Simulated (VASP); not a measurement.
# SnO2 (P1) in VASP: single point with PBE

Aim: the single point of SnO2 with PBE.

Everything below comes from runs of VASP 6.6.1. Logs are shortened: lines on timing, memory, paths and dates and some standing lists are left out, and cuts for length are marked.

## (1) The cell of the first run

The typed cell holds 12 atoms: a = 4.828 Å, b = 3.238 Å, c = 9.677 Å, α = 86.16°, β = 90.00°, γ = 90.00°.

## (2) Single point, PBE (the part above a cut slid along it)

Input file INCAR:

```
PREC     = Accurate       # precision mode
ENCUT    = 520            # plane-wave cutoff, eV
EDIFF    = 1E-6           # SCF threshold, eV
ISMEAR   = 0              # smearing method
SIGMA    = 0.05           # smearing width, eV
LREAL    = F              # projectors in reciprocal space
LASPH    = T              # aspherical terms in the spheres
NELM     = 80             # most SCF steps
ALGO     = Normal         # electronic algorithm
ISIF     = 2              # what is computed and relaxed
LWAVE    = F              # write WAVECAR
LCHARG   = T              # write CHGCAR
GGA      = PE             # functional
LELF     = T              # ELF
LVHAR    = T            
NBANDS   = 64             # bands
```

Input file KPOINTS:

```
Automatic mesh
0
Gamma
  6 8 3
```

Input file POSCAR:

```
SnO2
1.0
    0.0000000000     -4.8277049970      0.0000000000
    0.0000000000      0.0000000000     -3.2379909379
    9.6554099939      0.0000000000     -0.6475981876
Sn O
4 8
Direct
    1.0000000000     -0.1403300000      0.7016500000
    1.0000000000     -0.0403300000      0.2016500000
    0.5000000000      0.3096700000      0.9516500000
    0.5000000000      0.4096700000      0.4516500000
    0.6933949136     -0.1709905086      0.8549525432
    0.6933949136     -0.0709905086      0.3549525432
    0.1933949136      0.3403305086      0.7983474568
    0.1933949136      0.4403305086      0.2983474568
    0.3066050864     -0.0096694914      0.0483474568
    0.3066050864     -0.1096694914      0.5483474568
    0.8066050864      0.4790094914      0.1049525432
    0.8066050864      0.3790094914      0.6049525432
```

Potentials or basis: VASP PAW PBE potentials, release 64 (Sn_d, O).

Started as:

```console
$ cat potpaw_PBE.64/Sn_d/POTCAR potpaw_PBE.64/O/POTCAR > POTCAR
$ mpirun -np 1 vasp_std > vasp.out
```

OUTCAR:

```text
PREC = Accurate
   ENCUT = 520
   EDIFF = 1E-6
   ISMEAR = 0
   LREAL = F
   LASPH = T
   NELM = 80
   ISIF = 2
   GGA = PE

 ion  position               nearest neighbor table
   1  0.000  0.860  0.702-   7 2.09  12 2.09  12 2.09   7 2.09   5 2.09  10 2.09
   2  0.000  0.960  0.202-   8 2.09  11 2.09  11 2.09   8 2.09   6 2.09   9 2.09   3 3.55   3 3.55

   3  0.500  0.310  0.952-   9 1.64   5 2.09   5 2.09   7 2.09  11 2.19   9 2.62   2 3.55   2 3.55

   4  0.500  0.410  0.452-   6 2.09  10 2.09  10 2.09   6 2.09  12 2.09   8 2.09
   5  0.693  0.829  0.855-   3 2.09   3 2.09   1 2.09
   6  0.693  0.929  0.355-   4 2.09   4 2.09   2 2.09
   7  0.193  0.340  0.798-   1 2.09   1 2.09   3 2.09
   8  0.193  0.440  0.298-   2 2.09   2 2.09   4 2.09
   9  0.307  0.990  0.048-   3 1.64   2 2.09   3 2.62
  10  0.307  0.890  0.548-   4 2.09   4 2.09   1 2.09
  11  0.807  0.479  0.105-   2 2.09   2 2.09   3 2.19
  12  0.807  0.379  0.605-   1 2.09   1 2.09   4 2.09

  LATTYP: Found a simple monoclinic cell.
 ALAT       =     3.2379909379
 B/A-ratio  =     1.4909569204
 C/A-ratio  =     2.9886134165
 COS(beta)  =    -0.0669206659

  Lattice vectors:

 A1 = (   0.0000000000,   0.0000000000,  -3.2379909379)
 A2 = (   0.0000000000,  -4.8277049970,   0.0000000000)
 A3 = (  -9.6554099939,   0.0000000000,   0.6475981876)

Analysis of symmetry for initial positions (statically):
=====================================================================
 Subroutine PRICEL returns:
 Original cell was already a primitive cell.

 Routine SETGRP: Setting up the symmetry group for a
 simple monoclinic supercell.

 Subroutine GETGRP returns: Found  1 space group operations
 (whereof  1 operations were pure point group operations)
 out of a pool of  4 trial point group operations.

The static configuration has the point symmetry C_1 .

Analysis of symmetry for dynamics (positions and initial velocities):
=====================================================================
 Subroutine PRICEL returns:
 Original cell was already a primitive cell.

 Routine SETGRP: Setting up the symmetry group for a
 simple monoclinic supercell.

 Subroutine GETGRP returns: Found  1 space group operations
 (whereof  1 operations were pure point group operations)
 out of a pool of  4 trial point group operations.

The dynamic configuration has the point symmetry C_1 .

 Subroutine INISYM returns: Found  1 space group operations
 (whereof  1 operations are pure point group operations),
 and found     1 'primitive' translations

----------------------------------------------------------------------------------------

                                     Primitive cell

  volume of cell :     150.9340

  direct lattice vectors                    reciprocal lattice vectors
     0.000000000 -4.827704997  0.000000000     0.000000000 -0.207137760  0.000000000
     0.000000000  0.000000000 -3.237990938    -0.020713776  0.000000000 -0.308833477
     9.655409994  0.000000000 -0.647598188     0.103568880  0.000000000  0.000000000

  length of vectors
     4.827704997  3.237990938  9.677103160     0.207137760  0.309527345  0.103568880

  position of ions in fractional coordinates (direct lattice)
     0.000000000  0.859670000  0.701650000
     0.000000000  0.959670000  0.201650000
     0.500000000  0.309670000  0.951650000
     0.500000000  0.409670000  0.451650000
     0.693394914  0.829009491  0.854952543
     0.693394914  0.929009491  0.354952543
     0.193394914  0.340330509  0.798347457
     0.193394914  0.440330509  0.298347457
     0.306605086  0.990330509  0.048347457
     0.306605086  0.890330509  0.548347457
     0.806605086  0.479009491  0.104952543
     0.806605086  0.379009491  0.604952543

  ion indices of the primitive-cell ions
   primitive index   ion index
                 1           1
                 2           2
                 3           3
                 4           4
                 5           5
                 6           6
                 7           7
                 8           8
                 9           9
                10          10
                11          11
                12          12

----------------------------------------------------------------------------------------

 KPOINTS: Automatic mesh

Automatic generation of k-mesh.
 Grid dimensions read from file:
 generate k-points for:    6    8    3

 Generating k-lattice:

  Cartesian coordinates                     Fractional coordinates (reciprocal lattice)
     0.000000000 -0.034522960  0.000000000     0.166666667  0.000000000  0.000000000
    -0.002589222  0.000000000 -0.038604185     0.000000000  0.125000000  0.000000000
     0.034522960  0.000000000  0.000000000     0.000000000  0.000000000  0.333333333

  Length of vectors
     0.034522960  0.038690918  0.034522960

  Shift w.r.t. Gamma in fractional coordinates (k-lattice)
     0.000000000  0.000000000  0.000000000

 Subroutine IBZKPT returns following result:
 ===========================================

 Found     74 irreducible k-points:

 Following reciprocal coordinates:
            Coordinates               Weight
  0.000000  0.000000  0.000000      1.000000
  0.166667  0.000000  0.000000      2.000000
  0.333333  0.000000  0.000000      2.000000
  0.500000  0.000000  0.000000      1.000000
  0.000000  0.125000  0.000000      2.000000
  0.166667  0.125000  0.000000      2.000000
[... 16 lines left out ...]
  0.000000  0.500000  0.000000      1.000000
  0.166667  0.500000  0.000000      2.000000
 [... further k-points ...]
   k-points           NKPTS =     74   k-points in BZ     NKDIM =     74   number of bands    NBANDS=     64
   number of dos      NEDOS =    301   number of ions     NIONS =     12
   total plane-waves  NPLWV =  62208
   dimension x,y,z NGX =    36 NGY =   24 NGZ =   72
   dimension x,y,z NGXF=    72 NGYF=   48 NGZF=  144
   ions per type =               4   8
   NGX,Y,Z   is equivalent  to a cutoff of  12.40, 12.32, 12.37 a.u.
   NGXF,Y,Z  is equivalent  to a cutoff of  24.79, 24.64, 24.74 a.u.
 SYSTEM =  unknown system
   PREC   = accura    normal or accurate (medium, high low for compatibility)
   ISTART =      0    job   : 0-new  1-cont  2-samecut
   ICHARG =      2    charge: 1-file 2-atom 10-const
   ISPIN  =      1    spin polarized calculation?
   LNONCOLLINEAR =      F non collinear calculations
   LSORBIT =      F    spin-orbit coupling
   LASPH  =      T    aspherical Exc in radial PAW
   ENCUT  =  520.0 eV  38.22 Ry    6.18 a.u.   8.98  6.02 17.99*2*pi/ulx,y,z
   NELM   =     80;   NELMIN=  2; NELMDL= -5     # of ELM steps
   EDIFF  = 0.1E-05   stopping-criterion for ELM
   LREAL  =      F    real-space projection
   EDIFFG = 0.1E-04   stopping-criterion for IOM
   NSW    =      0    number of steps for IOM
   IBRION =     -1    ionic relax: 0-MD 1-quasi-New 2-CG
   NFREE  =      0    steps in history (QN), initial steepest desc. (CG)
   ISIF   =      2    stress and relaxation
   ISYM   =      2    0-nonsym 1-usesym 2-fastsym
   POTIM  = 0.5000    time-step for ionic-motion
   TEBEG  =    0.0;   TEEND  =   0.0 temperature during run
   PSTRESS=    0.0 pullay stress
   NELECT =     104.0000    total number of electrons
   NUPDOWN=      -1.0000    fix difference up-down
   EMIN   =  10.00;   EMAX   =-10.00  energy-range for DOS
   EFERMI =   0.00;   METHOD = LEGACY
   ISMEAR =     0;   SIGMA  =   0.05  broadening in eV -4-tet -1-fermi 0-gaus
   EFERMI_NEDOS =   21; number of points for ismear=-14 and -15
   IALGO  =     38    algorithm
   IMIX   =      4    mixing-type and parameters
     AMIX     =   0.40;   BMIX     =  1.00
     AMIX_MAG =   1.60;   BMIX_MAG =  1.00
  volume/ion in A,a.u.               =      12.58        84.88
  Fermi-wavevector in a.u.,A,eV,Ry     =   1.445962  2.732472 28.447149  2.090806
  Thomas-Fermi vector in A             =   2.564085
   LORBIT       =      0    0 simple, 1 ext, 2 COOP (PROOUT), +10 PAW based schemes
   GGA     = PE    functional components
   LHFCALC =     F    Hartree Fock is set to
   AEXX    =    0.0000 exact exchange contribution
   IVDW    =     0    specifies the selected vdW correction
   LEPSILON=     F    determine dielectric tensor
   LRPA    =     F    only Hartree local field effects (RPA)
 non-spin polarized calculation
 Gauss-broadening in eV      SIGMA  =   0.05
  energy-cutoff  :      520.00
  volume of cell :      150.93
 maximum number of plane-waves:      4090
 NGX is ok and might be reduce to    36

 number of electron     104.0000007 magnetization

 Free energy of the ion-electron system (eV)
  ---------------------------------------------------
  ext. energy  EPLUGINS =         0.00000000
  ---------------------------------------------------
  free energy    TOTEN  =       -71.99084775 eV

  energy without entropy =      -71.99084775  energy(sigma->0) =      -71.99084775

 E-fermi :   5.7751     XC(G=0): -10.9560

 val. band max:        5.5554077992   @ k =   0.0000   0.0000   0.0000
 cond. band min:       6.2852866294   @ k =   0.0000   0.0000   0.0000
 fundamental gap:      0.7298788302
 Fermi energy:         5.7751482392

 k-point     1 :       0.0000    0.0000    0.0000
  band No.  band energies     occupation
      1     -16.5835      2.00000
      2     -15.4034      2.00000
      3     -15.2053      2.00000
      4     -15.0030      2.00000
      5     -14.8549      2.00000
      6     -14.7049      2.00000
[... 56 lines left out ...]
     63      15.8656      0.00000
     64      16.1463      0.00000

 k-point     2 :       0.1667    0.0000    0.0000
  band No.  band energies     occupation
      1     -16.5826      2.00000
      2     -15.3809      2.00000
      3     -15.2108      2.00000
      4     -15.0214      2.00000
      5     -14.8861      2.00000
      6     -14.7079      2.00000
[... 56 lines left out ...]
     63      15.9139      0.00000
     64      16.3419      0.00000

 k-point     3 :       0.3333    0.0000    0.0000
  band No.  band energies     occupation
      1     -16.5811      2.00000
      2     -15.3148      2.00000
      3     -15.2197      2.00000
      4     -15.0741      2.00000
      5     -14.9638      2.00000
      6     -14.7157      2.00000
[... 1396 lines left out ...]
     63      15.9333      0.00000
     64      15.9902      0.00000

 k-point    24 :       0.1667    0.5000    0.0000
  band No.  band energies     occupation
      1     -16.7163      2.00000
      2     -15.3978      2.00000
      3     -15.3395      2.00000
      4     -15.2966      2.00000
      5     -14.9386      2.00000
      6     -14.7677      2.00000
[... 56 lines left out ...]
     63      15.9554      0.00000
     64      16.1469      0.00000

 [... further k-points ...]

------------------------ aborting loop because EDIFF is reached ----------------------------------------

  FORCE on cell =-STRESS in cart. coord.  units (eV):
  Direction    XX          YY          ZZ          XY          YZ          ZX
  --------------------------------------------------------------------------------------
  -------------------------------------------------------------------------------------
  Total        9.4965047      7.6911763      6.9637050      6.5371491      6.1688402      9.6463361
  in kB      100.8062123     81.6424961     73.9203263     69.3923982     65.4827683    102.3966856
  external PRESSURE =      85.4563449 kB  Pullay stress =       0.0000000 kB

 VOLUME and BASIS-vectors are now :
 -----------------------------------------------------------------------------
  energy-cutoff  :      520.00
  volume of cell :      150.93
      direct lattice vectors                 reciprocal lattice vectors
     0.000000000 -4.827704997  0.000000000     0.000000000 -0.207137760  0.000000000
     0.000000000  0.000000000 -3.237990938    -0.020713776  0.000000000 -0.308833477
     9.655409994  0.000000000 -0.647598188     0.103568880  0.000000000  0.000000000

 POSITION                                       TOTAL-FORCE (eV/Angst)
 -----------------------------------------------------------------------------------
      6.77472      0.00000     -3.23799        -0.229221     -0.133980      0.066144
      1.94701      0.00000     -3.23799         0.212332     -0.028836     -0.014942
      9.18857     -2.41385     -1.61900        -7.660297     -8.170845     -9.056643
      4.36087     -2.41385     -1.61900        -0.071754      0.014415     -0.007718
      8.25492     -3.34751     -3.23799         0.072532      0.414919     -0.049426
      3.42721     -3.34751     -3.23799         0.036133      0.019377      0.031601
      7.70837     -0.93365     -1.61900        -0.377403      0.204269     -0.432164
      2.88067     -0.93365     -1.61900         0.053900     -0.077899     -0.067386
      0.46681     -1.48020     -3.23799         7.943636      7.521436      8.618799
      5.29452     -1.48020     -3.23799         0.041440      0.022670     -0.017308
      1.01336     -3.89405     -1.61900        -0.052758      0.180414      0.910214
      5.84106     -3.89405     -1.61900         0.031460      0.034060      0.018829
 -----------------------------------------------------------------------------------
    total drift:                                0.000210      0.000034     -0.000041

  FREE ENERGIE OF THE ION-ELECTRON SYSTEM (eV)
  ---------------------------------------------------
  free  energy   TOTEN  =       -71.9908477466 eV

  energy  without entropy=      -71.9908477466  energy(sigma->0) =      -71.99084775
```

Run time: 15 min. Hardware: 1 thread of Oxide Virtual Turin-like, shared host; peak memory 0.54 GiB.

Results:

- Free energy: -71.9908 eV
- Pressure: 8.5 GPa
- Largest force: 14.404 eV/Å
- Band gap on the k mesh: 0.73 eV

Forces in eV/Å, atoms in the order of the input:
```
Sn  -0.229 -0.134  0.066
Sn   0.212 -0.029 -0.015
Sn  -7.660 -8.171 -9.057
Sn  -0.072  0.014 -0.008
O    0.073  0.415 -0.049
O    0.036  0.019  0.032
O   -0.377  0.204 -0.432
O    0.054 -0.078 -0.067
O    7.944  7.521  8.619
O    0.041  0.023 -0.017
O   -0.053  0.180  0.910
O    0.031  0.034  0.019
```

Caveat: the cell differs from its parent crystal (the part above a cut slid along it); the cell stands under pressure; semilocal functionals underestimate gaps, and a narrow one can read as zero; spin-orbit coupling is left out, which moves the levels of the heavy elements; forces of over 1 eV/Å act on the atoms, so gaps and moduli don't describe the material at rest.
